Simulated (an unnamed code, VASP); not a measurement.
# One calculation of Zr3Si2, two programs

```xyz
10
Lattice="7.0656 0.0000 0.0000 0.0000 7.0656 0.0000 0.0000 0.0000 3.6445" Properties=species:S:1:pos:R:3 pbc="T T T"
Zr    1.2328    4.7656    1.8222
Zr    5.8328    2.3000    1.8222
Zr    2.3000    1.2328    1.8222
Zr    4.7656    5.8328    1.8222
Zr    0.0000    0.0000    0.1200
Zr    3.5328    3.5328   -0.1200
Si    4.3975    0.8648    0.0000
Si    2.6680    6.2008    0.0000
Si    6.2008    4.3975    0.0000
Si    0.8648    2.6680    0.0000
```

Change from the starting cell: mode 4 (129.5 1/cm) frozen in, largest displacement -0.120 Å.

Alike in both runs: task single point; functional PBEsol; k mesh 6 × 6 × 12; occupations gaussian, width 0.15 eV; no spin polarisation.

```csv
,VASP,unnamed code
version,VASP 6.6.1,unnamed code
potentials or method,"VASP PAW PBE potentials, release 64 (Zr_sv, Si)","scalar-relativistic, plane waves, PAW"
plane-wave cutoff (eV),520,420
valence electrons in the cell,88,88
```

The unnamed code gave:

```
gap on the k mesh at the Fermi level (eV)                     : none
pressure (GPa)                                                : 0.1
traceless stress, the component that is largest in VASP (GPa) : 0.16
rms of the force components (eV/Å)                            : 0.174
```

**Question.** What did VASP give for the same quantities?

**Answer.** gap on the k mesh at the Fermi level (eV): none; pressure (GPa): 0.3; traceless stress, the component that is largest in VASP (GPa): 0.15; rms of the force components (eV/Å): 0.174.

VASP's potentials were made for PBE, not for PBEsol. Atom by atom the forces differ by 0.002 eV/Å (rms over components). A gap of «none» marks a metal or a gap that the smearing closes.

Time and hardware:

|  | VASP | unnamed code |
| --- | --- | --- |
| wall time | not given | 36 s |
| run on | 1 core | 2 threads |
| processor | Intel Xeon Platinum 8559C (Emerald Rapids) | Arm Neoverse V1 |
| launch command | `mpirun -np 1 vasp_std > vasp.out` | `dft run input.yaml --threads 2 --pin off --max-ram 5120MiB --backend cpu --events-out ev --progress --plain --runs-dir out` |

Each time is that of a single run on a host shared with other jobs, which can slow it. A time includes anything else that the run computed. The unnamed code was a development build.
